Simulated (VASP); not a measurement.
# PW (Pnma) in VASP: electric field gradients with LDA

Aim: the electric field gradients of PW with LDA.

Program: VASP 6.6.1. These are calculated values, not measurements. Logs are shortened: lines on timing, memory, paths and dates and some standing lists are left out, and cuts for length are marked.

## 1. The cell of the first run

The structure is orthorhombic, space group Pnma (No. 62). Conventional cell: a = 5.670 Å, b = 3.206 Å, c = 6.196 Å, α = 90.00°, β = 90.00°, γ = 90.00°. P (site symmetry m) has 6 W at 2.44 to 2.52 Å and 4 P at 2.74 to 3.21 Å within 3.3 Å. Within 3.3 Å of W (site symmetry m) lie 6 P at 2.44 to 2.52 Å and 6 W at 2.84 to 3.21 Å.

## 2. Electric field gradients, LDA

The input, INCAR:

```
PREC = Accurate ; ENCUT = 520
EDIFF = 1E-8 ; ISMEAR = -1
SIGMA = 0.15 ; LREAL = F
LASPH = T ; NELM = 100
ALGO = Normal ; ISIF = 2
LWAVE = F ; LCHARG = F
LEFG = T ; NBANDS = 48
```

The input, KPOINTS:

```
Automatic mesh
0
Gamma
  6 12 6
```

The input, POSCAR:

```
PW
1.0
    5.6698829772      0.0000000000      0.0000000000
    0.0000000000      3.2061926341      0.0000000000
    0.0000000000      0.0000000000      6.1961244072
P W
4 4
Direct
    0.8167926185      0.7500000000      0.5648615647
    0.1832073815      0.2500000000      0.4351384353
    0.6832073815      0.2500000000      0.0648615647
    0.3167926185      0.7500000000      0.9351384353
   -0.0127469516      0.7500000000      0.1888639697
    0.0127469516      0.2500000000      0.8111360303
    0.5127469516      0.2500000000      0.6888639697
    0.4872530484      0.7500000000      0.3111360303
```

Potentials or basis: VASP PAW LDA potentials, release 64 (P, W_sv).

Command:

```bash
cat potpaw_LDA.64/P/POTCAR potpaw_LDA.64/W_sv/POTCAR > POTCAR
mpirun -np 1 vasp_std > vasp.out
```

OUTCAR:

```text
PREC = Accurate
   ENCUT = 520
   EDIFF = 1E-8
   ISMEAR = -1
   LREAL = F
   LASPH = T
   NELM = 100
   ISIF = 2

 ion  position               nearest neighbor table
   1  0.817  0.750  0.565-   8 2.44   7 2.48   7 2.48   6 2.48   6 2.48   5 2.52   2 2.74   2 2.74

   2  0.183  0.250  0.435-   7 2.44   8 2.48   8 2.48   5 2.48   5 2.48   6 2.52   1 2.74   1 2.74

   3  0.683  0.250  0.065-   6 2.44   5 2.48   5 2.48   8 2.48   8 2.48   7 2.52   4 2.74   4 2.74

   4  0.317  0.750  0.935-   5 2.44   6 2.48   6 2.48   7 2.48   7 2.48   8 2.52   3 2.74   3 2.74

   5  0.987  0.750  0.189-   4 2.44   3 2.48   3 2.48   2 2.48   2 2.48   1 2.52   6 2.84   6 2.84
                             8 2.93   8 2.93
   6  0.013  0.250  0.811-   3 2.44   4 2.48   4 2.48   1 2.48   1 2.48   2 2.52   5 2.84   5 2.84
                             7 2.93   7 2.93
   7  0.513  0.250  0.689-   2 2.44   1 2.48   1 2.48   4 2.48   4 2.48   3 2.52   8 2.84   8 2.84
                             6 2.93   6 2.93
   8  0.487  0.750  0.311-   1 2.44   2 2.48   2 2.48   3 2.48   3 2.48   4 2.52   7 2.84   7 2.84
                             5 2.93   5 2.93

  LATTYP: Found a simple orthorhombic cell.
 ALAT       =     3.2061926341
 B/A-ratio  =     1.7684161946
 C/A-ratio  =     1.9325490120

  Lattice vectors:

 A1 = (   0.0000000000,  -3.2061926341,   0.0000000000)
 A2 = (   5.6698829772,   0.0000000000,   0.0000000000)
 A3 = (   0.0000000000,   0.0000000000,   6.1961244072)

Analysis of symmetry for initial positions (statically):
=====================================================================
 Subroutine PRICEL returns:
 Original cell was already a primitive cell.

 Routine SETGRP: Setting up the symmetry group for a
 simple orthorhombic supercell.

 Subroutine GETGRP returns: Found  8 space group operations
 (whereof  2 operations were pure point group operations)
 out of a pool of  8 trial point group operations.

The static configuration has the point symmetry S_2 .
 The point group associated with its full space group is D_2h.

Analysis of symmetry for dynamics (positions and initial velocities):
=====================================================================
 Subroutine PRICEL returns:
 Original cell was already a primitive cell.

 Routine SETGRP: Setting up the symmetry group for a
 simple orthorhombic supercell.

 Subroutine GETGRP returns: Found  8 space group operations
 (whereof  2 operations were pure point group operations)
 out of a pool of  8 trial point group operations.

The dynamic configuration has the point symmetry S_2 .
 The point group associated with its full space group is D_2h.

 Subroutine INISYM returns: Found  8 space group operations
 (whereof  2 operations are pure point group operations),
 and found     1 'primitive' translations

----------------------------------------------------------------------------------------

                                     Primitive cell

  volume of cell :     112.6377

  direct lattice vectors                    reciprocal lattice vectors
     5.669882977  0.000000000  0.000000000     0.176370483  0.000000000  0.000000000
     0.000000000  3.206192634  0.000000000     0.000000000  0.311896419  0.000000000
     0.000000000  0.000000000  6.196124407     0.000000000  0.000000000  0.161391208

  length of vectors
     5.669882977  3.206192634  6.196124407     0.176370483  0.311896419  0.161391208

  position of ions in fractional coordinates (direct lattice)
     0.816792619  0.750000000  0.564861565
     0.183207381  0.250000000  0.435138435
     0.683207381  0.250000000  0.064861565
     0.316792619  0.750000000  0.935138435
     0.987253048  0.750000000  0.188863970
     0.012746952  0.250000000  0.811136030
     0.512746952  0.250000000  0.688863970
     0.487253048  0.750000000  0.311136030

  ion indices of the primitive-cell ions
   primitive index   ion index
                 1           1
                 2           2
[... 77 lines left out ...]
   NELM   =    100;   NELMIN=  2; NELMDL= -5     # of ELM steps
   EDIFF  = 0.1E-07   stopping-criterion for ELM
   LREAL  =      F    real-space projection
   EDIFFG = 0.1E-06   stopping-criterion for IOM
   NSW    =      0    number of steps for IOM
   IBRION =     -1    ionic relax: 0-MD 1-quasi-New 2-CG
   NFREE  =      0    steps in history (QN), initial steepest desc. (CG)
   ISIF   =      2    stress and relaxation
   ISYM   =      2    0-nonsym 1-usesym 2-fastsym
   POTIM  = 0.5000    time-step for ionic-motion
   TEBEG  =    0.0;   TEEND  =   0.0 temperature during run
   PSTRESS=    0.0 pullay stress
   NELECT =      76.0000    total number of electrons
   NUPDOWN=      -1.0000    fix difference up-down
   EMIN   =  10.00;   EMAX   =-10.00  energy-range for DOS
   EFERMI =   0.00;   METHOD = LEGACY
   ISMEAR =    -1;   SIGMA  =   0.15  broadening in eV -4-tet -1-fermi 0-gaus
   EFERMI_NEDOS =   21; number of points for ismear=-14 and -15
   IALGO  =     38    algorithm
   IMIX   =      4    mixing-type and parameters
     AMIX     =   0.40;   BMIX     =  1.00
     AMIX_MAG =   1.60;   BMIX_MAG =  1.00
  volume/ion in A,a.u.               =      14.08        95.01
  Fermi-wavevector in a.u.,A,eV,Ry     =   1.435880  2.713419 28.051822  2.061751
  Thomas-Fermi vector in A             =   2.555130
   LORBIT       =      0    0 simple, 1 ext, 2 COOP (PROOUT), +10 PAW based schemes
   GGA     = CA    functional components
   LHFCALC =     F    Hartree Fock is set to
   AEXX    =    0.0000 exact exchange contribution
   IVDW    =     0    specifies the selected vdW correction
   LEPSILON=     F    determine dielectric tensor
   LRPA    =     F    only Hartree local field effects (RPA)
 non-spin polarized calculation
  energy-cutoff  :      520.00
  volume of cell :      112.64
 maximum number of plane-waves:      3072
   NGX = 21   NGY = 11   NGZ = 23

 number of electron      75.9999998 magnetization

 Free energy of the ion-electron system (eV)
  ---------------------------------------------------
  ext. energy  EPLUGINS =         0.00000000
  ---------------------------------------------------
  free energy    TOTEN  =       -84.59294465 eV

  energy without entropy =      -84.31939237  energy(sigma->0) =      -84.45616851

 E-fermi :  11.7088     XC(G=0): -13.0281

 val. band max:       11.7021494752   @ k =   0.0000   0.2500   0.1667
 cond. band min:      11.7120513700   @ k =   0.1667   0.1667   0.0000
 fundamental gap:      0.0099018948
 Fermi energy:        11.7087742079

 k-point     1 :       0.0000    0.0000    0.0000
  band No.  band energies     occupation
      1     -62.0757      2.00000
      2     -62.0488      2.00000
      3     -62.0359      2.00000
      4     -62.0092      2.00000
      5     -26.9530      2.00000
      6     -26.8821      2.00000
[... 1213 lines left out ...]
     47      15.2842      0.00000
     48      15.2842      0.00000

 [... further k-points ...]
[... 5 lines left out ...]
  --------------------------------------------------------------------------------------
  -------------------------------------------------------------------------------------
  Total        0.7384178      0.6190923      0.7642690      0.0000000      0.0000000      0.0000000
  in kB       10.5033755      8.8060705     10.8710880      0.0000000      0.0000000      0.0000000
  external PRESSURE =      10.0601780 kB  Pullay stress =       0.0000000 kB

 VOLUME and BASIS-vectors are now :
 -----------------------------------------------------------------------------
  energy-cutoff  :      520.00
  volume of cell :      112.64
      direct lattice vectors                 reciprocal lattice vectors
     5.669882977  0.000000000  0.000000000     0.176370483  0.000000000  0.000000000
     0.000000000  3.206192634  0.000000000     0.000000000  0.311896419  0.000000000
     0.000000000  0.000000000  6.196124407     0.000000000  0.000000000  0.161391208

 POSITION                                       TOTAL-FORCE (eV/Angst)
 -----------------------------------------------------------------------------------
      4.63112      2.40464      3.49995         0.022450     -0.000000     -0.007379
      1.03876      0.80155      2.69617        -0.022450     -0.000000      0.007379
      3.87371      0.80155      0.40189        -0.022450     -0.000000     -0.007379
      1.79618      2.40464      5.79423         0.022450     -0.000000      0.007379
      5.59761      2.40464      1.17022        -0.002716     -0.000000      0.021664
      0.07227      0.80155      5.02590         0.002716     -0.000000     -0.021664
      2.90722      0.80155      4.26829         0.002716      0.000000      0.021664
      2.76267      2.40464      1.92784        -0.002716     -0.000000     -0.021664
 -----------------------------------------------------------------------------------
    total drift:                                0.000000      0.000000     -0.000000

  FREE ENERGIE OF THE ION-ELECTRON SYSTEM (eV)
  ---------------------------------------------------
  free  energy   TOTEN  =       -84.5929446502 eV

  energy  without entropy=      -84.3193923748  energy(sigma->0) =      -84.45616851

 Electric field gradients (V/A^2)
---------------------------------------------------------------------
 ion       V_xx      V_yy      V_zz      V_xy      V_xz      V_yz
---------------------------------------------------------------------
   1      13.310     4.140   -17.451    -0.000   -19.277    -0.000
   2      13.310     4.140   -17.451     0.000   -19.277     0.000
   3      13.310     4.140   -17.451     0.000    19.277    -0.000
   4      13.310     4.140   -17.451     0.000    19.277     0.000
   5     -22.236   133.361  -111.126    -0.000     3.930     0.000
   6     -22.236   133.361  -111.126    -0.000     3.930    -0.000
   7     -22.236   133.361  -111.126    -0.000    -3.930    -0.000
   8     -22.236   133.361  -111.126    -0.000    -3.930    -0.000
---------------------------------------------------------------------

 Electric field gradients after diagonalization (V/A^2)
 (convention: |V_zz| > |V_xx| > |V_yy|)
----------------------------------------------------------------------
 ion       V_xx      V_yy      V_zz     asymmetry (V_yy - V_xx)/ V_zz
----------------------------------------------------------------------
   1      22.591     4.140   -26.731       0.690
   2      22.591     4.140   -26.731       0.690
   3      22.591     4.140   -26.731       0.690
   4      22.591     4.140   -26.731       0.690
   5    -111.299   -22.062   133.361       0.669
   6    -111.299   -22.062   133.361       0.669
   7    -111.299   -22.062   133.361       0.669
   8    -111.299   -22.062   133.361       0.669
----------------------------------------------------------------------

           NMR quadrupolar parameters

 Cq : quadrupolar parameter    Cq=e*Q*V_zz/h
 eta: asymmetry parameters     (V_yy - V_xx)/ V_zz
 Q  : nuclear electric quadrupole moment in mb (millibarn)
----------------------------------------------------------------------
 ion       Cq(MHz)       eta       Q (mb)
----------------------------------------------------------------------
   1      -0.065       0.690       1.000
   2      -0.065       0.690       1.000
   3      -0.065       0.690       1.000
   4      -0.065       0.690       1.000
   5       0.322       0.669       1.000
   6       0.322       0.669       1.000
   7       0.322       0.669       1.000
   8       0.322       0.669       1.000
----------------------------------------------------------------------
```

Run time: 12 min. Hardware: 1 thread of Intel Xeon 8481C, shared host; peak memory 0.5 GiB.

Results:

```
Free energy                             : -84.5929 eV
Pressure                                : 1.0 GPa
Largest force                           : 0.024 eV/Å
Band gap on the k mesh                  : zero (bands 38 and 39 overlap by 1.50 eV)
Largest electric field gradient by atom : P -26.7; W +133.4 V/Å²
```

Forces in eV/Å, atoms in the order of the input:
```
P    0.022  0.000 -0.007
P   -0.022  0.000  0.007
P   -0.022  0.000 -0.007
P    0.022  0.000  0.007
W   -0.003  0.000  0.022
W    0.003  0.000 -0.022
W    0.003  0.000  0.022
W   -0.003  0.000 -0.022
```

Levels at points of the mesh, in eV from the Fermi level:
```csv
k point,band 35,band 36,band 37,band 38,band 39,band 40,band 41,band 42
"(0.00, 0.00, 0.00)",-1.13,-0.92,-0.91,-0.75,-0.49,0.57,0.94,1.23
"(0.50, 0.00, 0.00)",-1.35,-1.35,-0.51,-0.51,0.58,0.58,1.39,1.39
"(0.00, 0.50, 0.00)",-2.57,-2.57,-0.35,-0.35,-0.03,-0.03,2.21,2.21
"(0.50, 0.50, 0.00)",-2.58,-2.58,1.01,1.01,1.01,1.01,2.47,2.47
"(0.00, 0.00, 0.50)",-1.78,-1.78,-1.40,-1.40,0.08,0.08,1.02,1.02
"(0.50, 0.00, 0.50)",-1.57,-1.57,-0.79,-0.79,0.43,0.43,0.76,0.76
"(0.00, 0.50, 0.50)",-1.85,-1.85,-0.47,-0.47,0.55,0.55,2.34,2.34
"(0.50, 0.50, 0.50)",-2.13,-2.13,0.40,0.40,0.40,0.40,2.27,2.27
```

Electric field gradients, principal values (V/Å²):
| atom | least | middle | greatest (by size) |
| --- | --- | --- | --- |
| 1 P | 4.140 | 22.591 | -26.731 |
| 2 P | 4.140 | 22.591 | -26.731 |
| 3 P | 4.140 | 22.591 | -26.731 |
| 4 P | 4.140 | 22.591 | -26.731 |
| 5 W | -22.062 | -111.299 | 133.361 |
| 6 W | -22.062 | -111.299 | 133.361 |
| 7 W | -22.062 | -111.299 | 133.361 |
| 8 W | -22.062 | -111.299 | 133.361 |

Caveat: without QUAD_EFG the Cq values of the log hold for a quadrupole moment of 1 mb, not for the nuclei; spin-orbit coupling is left out, which moves the levels of the heavy elements.
